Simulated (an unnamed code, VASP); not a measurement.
Two plane-wave programs on Na

File INCAR:

```
SYSTEM = Na
PREC = Accurate
ENCUT = 520
EDIFF = 1E-6
ISMEAR = 0
SIGMA = 0.1
LREAL = .FALSE.
LASPH = .TRUE.
NELM = 100
ALGO = Normal
ISIF = 2
LWAVE = .FALSE.
LCHARG = .TRUE.
GGA = PS
LELF = .TRUE.
LVHAR = .TRUE.
NBANDS = 10
```

KPOINTS

```
Automatic mesh
0
G
  6 6 6
  0 0 0
```

File POSCAR:

```
Na
1.0
    3.3818079441      0.0000000000      0.0000000000
    0.0000000000      3.3818079441      0.0000000000
    0.0000000000      0.0000000000      3.3818079441
Na
1
Direct
    0.0000000000      0.0000000000      0.0000000000
```

Input for the unnamed code:

```yaml
crystal:
  lattice:
    - [3.3818079441, 0.0, 0.0]
    - [0.0, 3.3818079441, 0.0]
    - [0.0, 0.0, 3.3818079441]
  atoms:
    - { symbol: Na, position: [0.0, 0.0, 0.0] }
basis:
  ecutwfc: 420
kpoints:
  mp_grid: { grid: [6, 6, 6] }
hamiltonian:
  xc: pbesol
scf:
  occupations: { method: gaussian, width: 0.1 }
  lower_state_search: "off"
output:
  forces: true
  stress: true
  eigenvalues: true
```

Alike in both runs: task single point; functional PBEsol; k mesh 6 × 6 × 6; occupations gaussian, width 0.1 eV; no spin polarisation.

|  | VASP | unnamed code |
| --- | --- | --- |
| version | VASP 6.6.1 | unnamed code |
| potentials or method | VASP PAW PBE potentials, release 64 (Na_pv) | scalar-relativistic, plane waves, PAW |
| plane-wave cutoff (eV) | 520 | 420 |
| valence electrons in the cell | 7 | 9 |

```csv
,VASP,unnamed code,unnamed code less VASP
gap on the k mesh at the Fermi level (eV),none,none,-
pressure (GPa),0.0,0.1,+0.02
```

VASP's potentials were made for PBE, not for PBEsol. A gap of «none» marks a metal or a gap that the smearing closes. VASP's potentials hold 7 valence electrons a cell and the unnamed code's 9, so a difference there can come from the potentials and not from the codes.
